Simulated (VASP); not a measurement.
# NaCl (Fm-3m) in VASP: a series of runs, part 2 of 2

VASP 6.6.1. The steps go on from the part before.

### 3 Single point, PBE

This run uses another cell than the first one, of 22.93 Å³/atom.

Input file INCAR:

```
PREC = Accurate ; ENCUT = 500
EDIFF = 1E-6 ; ISMEAR = 0
SIGMA = 0.05 ; LREAL = False
LASPH = True ; NELM = 120
ALGO = Normal ; ISIF = 2
LWAVE = False ; LCHARG = True
GGA = PE ; LELF = True
LVHAR = True ; NBANDS = 14
GGA_COMPAT = False
```

Input file KPOINTS:

```
regular mesh
0
Gamma
  10 10 10
```

Input file POSCAR:

```
NaCl
1.0
    0.0000000000      2.8411578764      2.8411578764
    2.8411578764      0.0000000000      2.8411578764
    2.8411578764      2.8411578764      0.0000000000
Na Cl
1 1
Direct
    0.0000000000      0.0000000000      0.0000000000
    0.5000000000      0.5000000000      0.5000000000
```

Potentials or basis: VASP PAW PBE potentials, release 64 (Na_pv, Cl).

Command:

```
> cat potpaw_PBE.64/Na_pv/POTCAR potpaw_PBE.64/Cl/POTCAR > POTCAR
> mpirun -np 1 vasp_std > vasp.out
```

OUTCAR:

```text
PREC = Accurate
   ENCUT = 500
   EDIFF = 1E-6
   ISMEAR = 0
   LREAL = False
   LASPH = True
   NELM = 120
   ISIF = 2
   GGA = PE

 ion  position               nearest neighbor table
   1  0.000  0.000  0.000-
   2  0.500  0.500  0.500-

  LATTYP: Found a face centered cubic cell.
 ALAT       =     5.6823157528

  Lattice vectors:

 A1 = (   0.0000000000,   2.8411578764,   2.8411578764)
 A2 = (   2.8411578764,   0.0000000000,   2.8411578764)
 A3 = (   2.8411578764,   2.8411578764,   0.0000000000)

Analysis of symmetry for initial positions (statically):
=====================================================================
 Subroutine PRICEL returns:
 Original cell was already a primitive cell.

 Routine SETGRP: Setting up the symmetry group for a
 face centered cubic supercell.

 Subroutine GETGRP returns: Found 48 space group operations
 (whereof 48 operations were pure point group operations)
 out of a pool of 48 trial point group operations.

The static configuration has the point symmetry O_h .

Analysis of symmetry for dynamics (positions and initial velocities):
=====================================================================
 Subroutine PRICEL returns:
 Original cell was already a primitive cell.

 Routine SETGRP: Setting up the symmetry group for a
 face centered cubic supercell.

 Subroutine GETGRP returns: Found 48 space group operations
 (whereof 48 operations were pure point group operations)
 out of a pool of 48 trial point group operations.

The dynamic configuration has the point symmetry O_h .

 Subroutine INISYM returns: Found 48 space group operations
 (whereof 48 operations are pure point group operations),
 and found     1 'primitive' translations

----------------------------------------------------------------------------------------

                                     Primitive cell

  volume of cell :      45.8687

  direct lattice vectors                    reciprocal lattice vectors
     0.000000000  2.841157876  2.841157876    -0.175984589  0.175984589  0.175984589
     2.841157876  0.000000000  2.841157876     0.175984589 -0.175984589  0.175984589
     2.841157876  2.841157876  0.000000000     0.175984589  0.175984589 -0.175984589

  length of vectors
     4.018004002  4.018004002  4.018004002     0.304814249  0.304814249  0.304814249

  position of ions in fractional coordinates (direct lattice)
     0.000000000  0.000000000  0.000000000
     0.500000000  0.500000000  0.500000000

  ion indices of the primitive-cell ions
   primitive index   ion index
                 1           1
                 2           2

----------------------------------------------------------------------------------------

 KPOINTS: regular mesh

Automatic generation of k-mesh.
 Grid dimensions read from file:
 generate k-points for:   10   10   10

 Generating k-lattice:

  Cartesian coordinates                     Fractional coordinates (reciprocal lattice)
    -0.017598459  0.017598459  0.017598459     0.100000000  0.000000000  0.000000000
     0.017598459 -0.017598459  0.017598459     0.000000000  0.100000000  0.000000000
     0.017598459  0.017598459 -0.017598459     0.000000000  0.000000000  0.100000000

  Length of vectors
[... 38 lines left out ...]
   number of dos      NEDOS =    301   number of ions     NIONS =      2
   total plane-waves  NPLWV =  27000
   dimension x,y,z NGX =    30 NGY =   30 NGZ =   30
   dimension x,y,z NGXF=    60 NGYF=   60 NGZF=   60
   ions per type =               1   1
   NGX,Y,Z   is equivalent  to a cutoff of  12.41, 12.41, 12.41 a.u.
   NGXF,Y,Z  is equivalent  to a cutoff of  24.83, 24.83, 24.83 a.u.
 SYSTEM =  unknown system
   PREC   = accura    normal or accurate (medium, high low for compatibility)
   ISTART =      0    job   : 0-new  1-cont  2-samecut
   ICHARG =      2    charge: 1-file 2-atom 10-const
   ISPIN  =      1    spin polarized calculation?
   LNONCOLLINEAR =      F non collinear calculations
   LSORBIT =      F    spin-orbit coupling
   LASPH  =      T    aspherical Exc in radial PAW
   ENCUT  =  500.0 eV  36.75 Ry    6.06 a.u.   7.33  7.33  7.33*2*pi/ulx,y,z
   NELM   =    120;   NELMIN=  2; NELMDL= -5     # of ELM steps
   EDIFF  = 0.1E-05   stopping-criterion for ELM
   LREAL  =      F    real-space projection
   EDIFFG = 0.1E-04   stopping-criterion for IOM
   NSW    =      0    number of steps for IOM
   IBRION =     -1    ionic relax: 0-MD 1-quasi-New 2-CG
   NFREE  =      0    steps in history (QN), initial steepest desc. (CG)
   ISIF   =      2    stress and relaxation
   ISYM   =      2    0-nonsym 1-usesym 2-fastsym
   POTIM  = 0.5000    time-step for ionic-motion
   TEBEG  =    0.0;   TEEND  =   0.0 temperature during run
   PSTRESS=    0.0 pullay stress
   NELECT =      14.0000    total number of electrons
   NUPDOWN=      -1.0000    fix difference up-down
   EMIN   =  10.00;   EMAX   =-10.00  energy-range for DOS
   EFERMI =   0.00;   METHOD = LEGACY
   ISMEAR =     0;   SIGMA  =   0.05  broadening in eV -4-tet -1-fermi 0-gaus
   EFERMI_NEDOS =   21; number of points for ismear=-14 and -15
   IALGO  =     38    algorithm
   IMIX   =      4    mixing-type and parameters
     AMIX     =   0.40;   BMIX     =  1.00
     AMIX_MAG =   1.60;   BMIX_MAG =  1.00
  volume/ion in A,a.u.               =      22.93       154.77
  Fermi-wavevector in a.u.,A,eV,Ry     =   1.102247  2.082944 16.530368  1.214948
  Thomas-Fermi vector in A             =   2.238687
   LORBIT       =      0    0 simple, 1 ext, 2 COOP (PROOUT), +10 PAW based schemes
   GGA     = PE    functional components
   LHFCALC =     F    Hartree Fock is set to
   AEXX    =    0.0000 exact exchange contribution
   IVDW    =     0    specifies the selected vdW correction
   LEPSILON=     F    determine dielectric tensor
   LRPA    =     F    only Hartree local field effects (RPA)
 non-spin polarized calculation
 Gauss-broadening in eV      SIGMA  =   0.05
  energy-cutoff  :      500.00
  volume of cell :       45.87
 maximum number of plane-waves:      1211
 NGX is ok and might be reduce to    30

 number of electron      13.9999992 magnetization

 Free energy of the ion-electron system (eV)
  ---------------------------------------------------
  ext. energy  EPLUGINS =         0.00000000
  ---------------------------------------------------
  free energy    TOTEN  =        -6.77750103 eV

  energy without entropy =       -6.77750103  energy(sigma->0) =       -6.77750103

 E-fermi :  -0.5911     XC(G=0):  -8.0710

 val. band max:       -0.8591759633   @ k =   0.0000   0.0000   0.0000
 cond. band min:       4.1624307086   @ k =   0.0000   0.0000   0.0000
 fundamental gap:      5.0216066719
 Fermi energy:        -0.5911238377

 k-point     1 :       0.0000    0.0000    0.0000
  band No.  band energies     occupation
      1     -21.7222      2.00000
      2     -21.7222      2.00000
      3     -21.7222      2.00000
      4     -13.4687      2.00000
      5      -0.8592      2.00000
      6      -0.8592      2.00000
      7      -0.8592      2.00000
      8       4.1624      0.00000
      9      10.2370      0.00000
     10      10.2370      0.00000
     11      10.2370      0.00000
     12      12.3689      0.00000
     13      12.3689      0.00000
     14      13.9382      0.00000
[... 377 lines left out ...]
      1     -21.7384      2.00000
      2     -21.7284      2.00000
      3     -21.7277      2.00000
      4     -13.1690      2.00000
      5      -2.2679      2.00000
      6      -1.3868      2.00000
      7      -1.3133      2.00000
      8       6.8500      0.00000
      9       7.7529      0.00000
     10       9.4643      0.00000
     11      12.0942      0.00000
     12      12.6363      0.00000
     13      14.2504      0.00000
     14      16.8586      0.00000

 [... further k-points ...]

------------------------ aborting loop because EDIFF is reached ----------------------------------------

  FORCE on cell =-STRESS in cart. coord.  units (eV):
  Direction    XX          YY          ZZ          XY          YZ          ZX
  --------------------------------------------------------------------------------------
  -------------------------------------------------------------------------------------
  Total        0.0348062      0.0348062      0.0348062      0.0000000      0.0000000      0.0000000
  in kB        1.2157701      1.2157701      1.2157701      0.0000000      0.0000000      0.0000000
  external PRESSURE =       1.2157701 kB  Pullay stress =       0.0000000 kB

 VOLUME and BASIS-vectors are now :
 -----------------------------------------------------------------------------
  energy-cutoff  :      500.00
  volume of cell :       45.87
      direct lattice vectors                 reciprocal lattice vectors
     0.000000000  2.841157876  2.841157876    -0.175984589  0.175984589  0.175984589
     2.841157876  0.000000000  2.841157876     0.175984589 -0.175984589  0.175984589
     2.841157876  2.841157876  0.000000000     0.175984589  0.175984589 -0.175984589

 POSITION                                       TOTAL-FORCE (eV/Angst)
 -----------------------------------------------------------------------------------
      0.00000      0.00000      0.00000         0.000000     -0.000000      0.000000
      2.84116      2.84116      2.84116        -0.000000      0.000000     -0.000000
 -----------------------------------------------------------------------------------
    total drift:                                0.000000      0.000000      0.000000

  FREE ENERGIE OF THE ION-ELECTRON SYSTEM (eV)
  ---------------------------------------------------
  free  energy   TOTEN  =        -6.7775010341 eV

  energy  without entropy=       -6.7775010341  energy(sigma->0) =       -6.77750103
```

stdout:

```text
POSCAR found type information on POSCAR NaCl
 POSCAR found :  2 types and       2 ions
 scaLAPACK will be used
 LDA part: xc-table for (Slater+PW92), standard interpolation
 POSCAR, INCAR and KPOINTS ok, starting setup
 FFT: planning ... GRIDC
 FFT: planning ... GRID_SOFT
 FFT: planning ... GRID
 WAVECAR not read
 entering main loop
```

Run time: 22 s. Hardware: 1 thread of Intel Xeon 8481C, shared host; peak memory 0.17 GiB.

What came out:

```yaml
Free_energy: -6.7775 eV
Pressure: 0.1 GPa
Band_gap_on_the_k_mesh: 5.02 eV
```
